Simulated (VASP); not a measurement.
Set up this calculation in VASP 6.6.1, as the native input.

```
Task                   : relaxation of cell and atoms
Functional             : PBE
Potentials or basis    : VASP PAW PBE potentials, release 64 (Ho_3, Nb_sv, I), 4f in core
Cutoff                 : 500 eV
k mesh                 : 8 × 8 × 8
Occupations            : gaussian, width 0.1 eV
Spin                   : no spin polarisation
Dipole correction      : no
Further INCAR settings : ALGO = Normal; EDIFF = 1e-07; IBRION = 2; EDIFFG = -0.01; NSW = 100; ISIF = 3
```

The structure of HoNb3I lies in POSCAR:

```
HoNb3I
1.0
    5.0680661806      0.0000000000      0.0000000000
    0.0000000000      5.0680661806      0.0000000000
    0.0000000000      0.0000000000      5.0680661806
Ho Nb I
1 3 1
Direct
    0.0000000000      0.0000000000      0.0000000000
    0.5000000000      0.0000000000      0.0000000000
    0.0000000000      0.5000000000      0.0000000000
    0.0000000000      0.0000000000      0.5000000000
    0.5000000000      0.5000000000      0.5000000000
```

The cell was generated, and may not be a known phase.

The input as run:

INCAR

```
PREC = Accurate
ENCUT = 500
EDIFF = 1E-7
ISMEAR = 0
SIGMA = 0.1
LREAL = False
LASPH = True
NELM = 200
ALGO = Normal
ISIF = 3
LWAVE = False
LCHARG = False
GGA = PE
IBRION = 2
NSW = 100
EDIFFG = -0.01
GGA_COMPAT = False
NELMIN = 4
LMAXMIX = 6
```

KPOINTS

```
regular mesh
0
Gamma
  8 8 8
```

Potentials or basis: VASP PAW PBE potentials, release 64 (Ho_3, Nb_sv, I), 4f in core.

The run is started by

```sh
$ cat potpaw_PBE.64/Ho_3/POTCAR potpaw_PBE.64/Nb_sv/POTCAR potpaw_PBE.64/I/POTCAR > POTCAR
$ mpirun -np 1 vasp_std > vasp.out
```

Results of the run:

- Relaxed volume: 25.99 Å³/atom
- Relaxed cell: a = 5.065 Å, b = 5.065 Å, c = 5.065 Å, α = 90.00°, β = 90.00°, γ = 90.00°
- Space group after relaxing (to 0.1 Å): Pm-3m (No. 221)
- Energy gained by relaxing: 0.0 meV/atom
- Ionic steps: 2
- Pressure after relaxing: 0.0 GPa
- Band gap on the k mesh: zero (an odd number of electrons rules out a gap without spin polarisation)

Caveat: spin-orbit coupling is left out, which moves the levels of the heavy elements; the 4f electrons are frozen in the core, so they carry no moment and show no levels; an odd number of electrons without spin polarisation forces a metal; a magnetic or distorted state may lie lower; the run has no spin polarisation.

Wall time 8.7 min on 1 thread of Intel(R) Xeon(R) Platinum 8259CL CPU @ 2.50GHz (Skylake/Cascade Lake), on a shared host, peak memory 0.33 GiB.
